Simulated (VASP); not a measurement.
Write the native input for VASP 6.6.1 that does the following.

| Property | Result |
| --- | --- |
| Task | single point |
| Functional | PBE |
| Potentials or basis | VASP PAW PBE potentials, release 64 (Si, Sn_d) |
| Cutoff | 500 eV |
| k mesh | 6 × 6 × 6 |
| Occupations | gaussian, width 0.1 eV |
| Spin | no spin polarisation |
| Dipole correction | no |
| Further INCAR settings | ALGO = Normal; EDIFF = 1e-06; NBANDS = 23 |

The structure of Si4Sn lies in POSCAR:

```
Si4Sn
1.0
   -2.3067394422      2.3067394422      4.3438182175
    2.3067394422     -2.3067394422      4.3438182175
    2.3067394422      2.3067394422     -4.3438182175
Si Sn
4 1
Direct
    0.7500000000      0.2500000000      0.5000000000
    0.2500000000      0.7500000000      0.5000000000
    0.3622941782      0.3622941782      0.0000000000
    0.6377058218      0.6377058218      0.0000000000
    0.0000000000      0.0000000000      0.0000000000
```

The cell was generated, and may not be a known phase.

These files were run (other wordings do the same):

INCAR

```
ALGO = Normal
EDIFF = 1E-6
ENCUT = 500
GGA = PE
GGA_COMPAT = F
ISIF = 2
ISMEAR = 0
LASPH = T
LCHARG = F
LREAL = F
LWAVE = F
NBANDS = 23
NELM = 120
PREC = Accurate
SIGMA = 0.1
```

KPOINTS

```
k-points
0
Gamma
  6 6 6
```

Potentials or basis: VASP PAW PBE potentials, release 64 (Si, Sn_d).

Command:

```sh
$ cat potpaw_PBE.64/Si/POTCAR potpaw_PBE.64/Sn_d/POTCAR > POTCAR
$ mpirun -np 1 vasp_std > vasp.out
```

Results of the run:

| Item | Value |
| --- | --- |
| Pressure | -0.1 GPa |
| Largest force | 0.243 eV/Å |
| Band gap on the k mesh | zero (bands 15 and 16 overlap by 3.05 eV) |

Caveat: spin-orbit coupling is left out, which moves the levels of the heavy elements.

Run time: 70 s on 1 thread of Intel Xeon 8481C, on a shared host, peak memory 0.26 GiB.
